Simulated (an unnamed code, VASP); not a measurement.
In2BiP in VASP and in the unnamed code

The input INCAR:

```
PREC = Accurate
ENCUT = 520
EDIFF = 1E-6
ISMEAR = -1
SIGMA = 0.02
LREAL = F
LASPH = T
NELM = 60
ALGO = Normal
ISIF = 2
LWAVE = F
LCHARG = F
GGA = PE
NBANDS = 56
```

File KPOINTS:

```
Automatic mesh
0
Gamma
  6 6 2
```

Contents of POSCAR:

```
In2BiP
1.0
    4.4717870400      0.0000000000      0.0000000000
    0.0000000000      4.4717870400      0.0000000000
    0.0000000000      0.0000000000     12.7058745884
P In Bi
2 4 2
Direct
    0.5000000000      0.0000000000      0.1074525004
    0.0000000000      0.5000000000      0.8925474996
    0.5000000000      0.5000000000      0.0000000000
    0.0000000000      0.0000000000      0.7841742497
    0.5000000000      0.5000000000      0.5000000000
    0.0000000000      0.0000000000      0.2158257503
    0.5000000000      0.0000000000      0.6416566776
    0.0000000000      0.5000000000      0.3583433224
```

Input for the unnamed code:

```yaml
crystal:
  lattice:
    - [4.47178704, 0.0, 0.0]
    - [0.0, 4.47178704, 0.0]
    - [0.0, 0.0, 12.7058745884]
  atoms:
    - { symbol: P, position: [0.5, 0.0, 0.1074525004] }
    - { symbol: In, position: [0.5, 0.5, 0.0] }
    - { symbol: P, position: [0.0, 0.5, 0.8925474996] }
    - { symbol: In, position: [0.0, 0.0, 0.7841742497] }
    - { symbol: Bi, position: [0.5, 0.0, 0.6416566776] }
    - { symbol: In, position: [0.5, 0.5, 0.5] }
    - { symbol: Bi, position: [0.0, 0.5, 0.3583433224] }
    - { symbol: In, position: [0.0, 0.0, 0.2158257503] }
kpoints:
  mp_grid: { grid: [6, 6, 2] }
hamiltonian:
  xc: pbe
scf:
  occupations: { method: fermi_dirac, width: 0.02 }
  n_extra_bands: 6
output:
  forces: true
  stress: true
  eigenvalues: true
```

Alike in both runs: task single point; functional PBE; k mesh 6 × 6 × 2; occupations fermi-dirac, width 0.02 eV; no spin polarisation.

|  | VASP | unnamed code |
| --- | --- | --- |
| version | VASP 6.6.1 | unnamed code |
| potentials or method | VASP PAW PBE potentials, release 64 (P, In_d, Bi_d) | plane waves, PAW |
| plane-wave cutoff (eV) | 520 | 420 |
| valence electrons in the cell | 92 | 92 |

```tsv
	VASP	unnamed code	unnamed code less VASP
pressure (GPa)	1.3	1.4	+0.04
```

Spin-orbit coupling is off throughout.

Time and hardware:

- unnamed code: 9.9 s of wall time on 2 threads of an Arm Neoverse V2, started by `dft run input.yaml --threads 2 --pin off --max-ram 3686MiB --backend cpu --events-out ev --progress --plain --runs-dir out`.

Each time is that of a single run on a host shared with other jobs, which can slow it. A run may also have computed things that aren't shown. The unnamed code was a development build. These times show the scale of the cost.
